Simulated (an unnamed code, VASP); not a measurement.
## Bi2Te3 in VASP and in the unnamed code

```
Bi Te
1.0
     2.19042    1.26464   10.10776
    -2.19042    1.26464   10.10776
     0.00000   -2.52928   10.10776
Bi Te
2 3
Direct
  0.39983 0.39983 0.39983
  0.60017 0.60017 0.60017
  0.00000 0.00000 0.00000
  0.21001 0.21001 0.21001
  0.78999 0.78999 0.78999
```

Alike in both runs: functional PBEsol; k mesh 12 × 12 × 12; occupations gaussian, width 0.01 eV; no spin polarisation.

The unnamed code relaxed the structure, and its values are those at the end. VASP's run is a single point on that final structure, the one shown.

|  | VASP | unnamed code |
| --- | --- | --- |
| version | VASP 6.6.1 | unnamed code |
| potentials or method | VASP PAW PBE potentials, release 64 (Bi_d, Te) | scalar-relativistic, plane waves, PAW |
| plane-wave cutoff (eV) | 520 | 420 |
| valence electrons in the cell | 48 | 78 |

The unnamed code gave:

- gap on the k mesh at the Fermi level (eV): 0.22
- least direct gap on the mesh (eV): 0.22
- pressure (GPa): 0.0
- rms of the force components (eV/Å): 0.001

**Question.** Estimate VASP's values.

**Answer.** gap on the k mesh at the Fermi level (eV): 0.21; least direct gap on the mesh (eV): 0.21; pressure (GPa): 0.0; rms of the force components (eV/Å): 0.007.

VASP's potentials were made for PBE, not for PBEsol. VASP's potentials hold 48 valence electrons a cell and the unnamed code's 78, so a difference there can come from the potentials and not from the codes.

Spin-orbit coupling is off throughout.

Time and hardware:

- unnamed code: 176 s of wall time on 2 threads of an Intel Xeon Platinum 8259CL (Skylake/Cascade Lake), started by `dft run input.yaml --threads 2 --pin off --max-ram 5120MiB --backend cpu --events-out ev --progress --plain --runs-dir out`.

Each run was timed once on a host shared with other jobs, which can slow it. The unnamed code's time covers its whole relaxation, of 4 steps. The unnamed code was a development build. These times show the scale of the cost.
